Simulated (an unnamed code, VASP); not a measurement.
Na in VASP and in the unnamed code

File INCAR:

```
SYSTEM = Na
ALGO = Fast
EDIFF = 1E-6
ENCUT = 520
GGA = CA
ISIF = 2
ISMEAR = 0
LASPH = .True.
LCHARG = .True.
LELF = .True.
LREAL = .False.
LVHAR = .True.
LWAVE = .False.
NBANDS = 14
NELM = 100
PREC = Accurate
SIGMA = 0.15
```

KPOINTS

```
k-points
0
Gamma
  15 15 8
  0 0 0
```

POSCAR

```
Na
1.0
    3.6209798977      0.0000000000      0.0000000000
   -1.8104899489      3.1358605780      0.0000000000
    0.0000000000      0.0000000000      5.8981745703
Na
2
Direct
    0.2044455700      0.6666666667      0.2500000000
    0.7955544300      0.3333333333      0.7500000000
```

Input for the unnamed code:

```yaml
crystal:
  lattice:
    - [3.6209798977, 0.0, 0.0]
    - [-1.8104899489, 3.135860578, 0.0]
    - [0.0, 0.0, 5.8981745703]
  atoms:
    - { symbol: Na, position: [0.20444557, 0.6666666667, 0.25] }
    - { symbol: Na, position: [0.79555443, 0.3333333333, 0.75] }
basis:
  ecutwfc: 520.0
kpoints:
  mp_grid: { grid: [15, 15, 8] }
hamiltonian:
  xc: lda
  pseudopotentials: { kind: paw }
scf:
  occupations: { method: gaussian, width: 0.15 }
output:
  forces: true
  stress: true
  eigenvalues: true
```

Change from the starting cell: mode 4 frozen in at -0.467 Å and mode 6 at +0.000 Å (largest displacements).

Alike in both runs: task single point; functional LDA; k mesh 15 × 15 × 8; occupations gaussian, width 0.15 eV; no spin polarisation.

|  | VASP | unnamed code |
| --- | --- | --- |
| version | VASP 6.6.1 | unnamed code |
| potentials or method | VASP PAW LDA potentials, release 64 (Na_pv) | scalar-relativistic, plane waves, PAW |
| plane-wave cutoff (eV) | 520 | 520 |
| valence electrons in the cell | 14 | 18 |

|  | VASP | unnamed code | unnamed code less VASP |
| --- | --- | --- | --- |
| gap on the k mesh at the Fermi level (eV) | none | none | - |
| pressure (GPa) | 0.0 | 0.1 | +0.04 |
| traceless stress, the component that is largest in VASP (GPa) | 0.62 | 0.62 | 0.000 |
| rms of the force components (eV/Å) | 0.071 | 0.071 | -0.0004 |

LDA's correlation is that of Perdew and Zunger in VASP and of Perdew and Wang (1992) in the unnamed code. Atom by atom the forces differ by 0.000 eV/Å (rms over components). A gap of «none» marks a metal or a gap that the smearing closes. VASP's potentials hold 14 valence electrons a cell and the unnamed code's 18, so a difference there can come from the potentials and not from the codes.

Run times:

- unnamed code: 44 s of wall time on 1 thread of an Arm Neoverse N1, started by `dft run input.yaml --threads 1 --pin off --max-ram 2048MiB --backend cpu --events-out ev --progress --plain --runs-dir out`.

Each run was timed once on a host shared with other jobs, which can slow it. A run may also have computed things that aren't shown. The unnamed code was a development build.
